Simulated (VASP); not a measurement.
GeSb2Te4: single point with PBE

GeSb2Te4:

```
Ge Sb Te
1.0
     0.00000    5.07883    5.07883
     5.07883    0.00000    5.07883
     5.07883    5.07883    0.00000
Ge Sb Te
1 2 4
Direct
  0.25000 0.25000 0.25000
  0.50000 0.50000 0.50000
  0.00000 0.00000 0.00000
  0.36909 0.36909 0.36909
  0.36909 0.36909 0.89272
  0.36909 0.89272 0.36909
  0.89272 0.36909 0.36909
```

The cell was generated, and may not be a known phase.

```
Program             : VASP 6.6.1
Task                : single point
Functional          : PBE
Potentials or basis : VASP PAW PBE potentials, release 64 (Ge_d, Sb, Te)
Cutoff              : 520 eV
k mesh              : 4 × 4 × 4
Occupations         : gaussian, width 0.1 eV
Spin                : no spin polarisation
```

```json
{
 "Pressure": "38.3 GPa",
 "Largest force": "2.650 eV/Å",
 "Band gap on the k mesh": "zero (bands 24 and 25 overlap by 0.16 eV)"
}
```

Forces on the atoms (eV/Å):
```
Ge   0.000  0.000  0.000
Sb   0.000  0.000  0.000
Sb   0.000  0.000  0.000
Te   1.530  1.530  1.530
Te  -1.530 -1.530  1.530
Te  -1.530  1.530 -1.530
Te   1.530 -1.530 -1.530
```

Levels at points of the mesh, in eV from the Fermi level:
| k point | band 21 | band 22 | band 23 | band 24 | band 25 | band 26 | band 27 | band 28 |
| --- | --- | --- | --- | --- | --- | --- | --- | --- |
| (0.00, 0.00, 0.00) | -0.17 | -0.17 | -0.17 | -0.14 | -0.14 | -0.14 | 1.17 | 1.17 |
| (0.50, 0.00, 0.00) | -1.03 | -1.03 | -0.15 | 0.02 | 0.31 | 0.31 | 2.20 | 2.20 |
| (0.50, 0.50, 0.00) | -0.68 | -0.68 | -0.67 | -0.07 | -0.07 | 0.51 | 1.31 | 3.89 |

Wall time 2.1 min on 1 thread of Intel(R) Xeon(R) Platinum 8259CL CPU @ 2.50GHz (Skylake/Cascade Lake) (shared host), peak memory 0.44 GiB.

Caveat: the cell stands under pressure; spin-orbit coupling is left out, which moves the levels of the heavy elements; forces of over 1 eV/Å act on the atoms, so gaps and moduli don't describe the material at rest.
